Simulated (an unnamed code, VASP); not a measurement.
**In in VASP and in the unnamed code**

INCAR

```
SYSTEM = In
ALGO     = Normal         ! electronic algorithm
EDIFF    = 1E-6           ! SCF threshold, eV
ENCUT    = 520            ! plane-wave cutoff, eV
GGA      = PE             ! functional
ISIF     = 2              ! what is computed and relaxed
ISMEAR   = 0              ! smearing method
LASPH    = .TRUE.         ! aspherical terms in the spheres
LCHARG   = .FALSE.        ! write CHGCAR
LREAL    = .FALSE.        ! projectors in reciprocal space
LWAVE    = .FALSE.        ! write WAVECAR
NBANDS   = 20             ! bands
NELM     = 100            ! most SCF steps
PREC     = Accurate       ! precision mode
SIGMA    = 0.1            ! smearing width, eV
```

The input KPOINTS:

```
k-points
0
G
  12 12 8
  0 0 0
```

Contents of POSCAR:

```
In
1.0
    3.3354847820      0.0000000000      0.0000000000
   -1.6677423910      2.8886145552      0.0000000000
    0.0000000000      0.0000000000      5.5091429200
In
2
Direct
    0.3524598082      0.6666043564      0.2746335958
    0.6666666700      0.3333333300      0.7500000000
```

Input for the unnamed code:

```yaml
crystal:
  lattice:
    - [3.335484782, 0.0, 0.0]
    - [-1.667742391, 2.8886145552, 0.0]
    - [0.0, 0.0, 5.50914292]
  atoms:
    - { symbol: In, position: [0.3524598082, 0.6666043564, 0.2746335958] }
    - { symbol: In, position: [0.66666667, 0.33333333, 0.75] }
basis:
  ecutwfc: 420
kpoints:
  mp_grid: { grid: [12, 12, 8] }
hamiltonian:
  xc: pbe
scf:
  occupations: { method: gaussian, width: 0.1 }
output:
  forces: true
  stress: true
  eigenvalues: true
```

Change from the starting cell: one atom moved.

Alike in both runs: task single point; functional PBE; k mesh 12 × 12 × 8; occupations gaussian, width 0.1 eV; no spin polarisation.

|  | VASP | unnamed code |
| --- | --- | --- |
| version | VASP 6.6.1 | unnamed code |
| potentials or method | VASP PAW PBE potentials, release 64 (In_d) | scalar-relativistic, plane waves, PAW |
| plane-wave cutoff (eV) | 520 | 420 |
| valence electrons in the cell | 26 | 26 |

VASP gave:

| Item | Value |
| --- | --- |
| gap on the k mesh at the Fermi level (eV) | none |
| pressure (GPa) | 1.8 |
| traceless stress, the component that is largest in VASP (GPa) | -0.26 |
| rms of the force components (eV/Å) | 0.222 |

**Question.** Estimate the unnamed code's values.

**Answer.** gap on the k mesh at the Fermi level (eV): none; pressure (GPa): 1.9; traceless stress, the component that is largest in VASP (GPa): -0.27; rms of the force components (eV/Å): 0.222.

Atom by atom the forces differ by 0.000 eV/Å (rms over components). A gap of «none» marks a metal or a gap that the smearing closes.
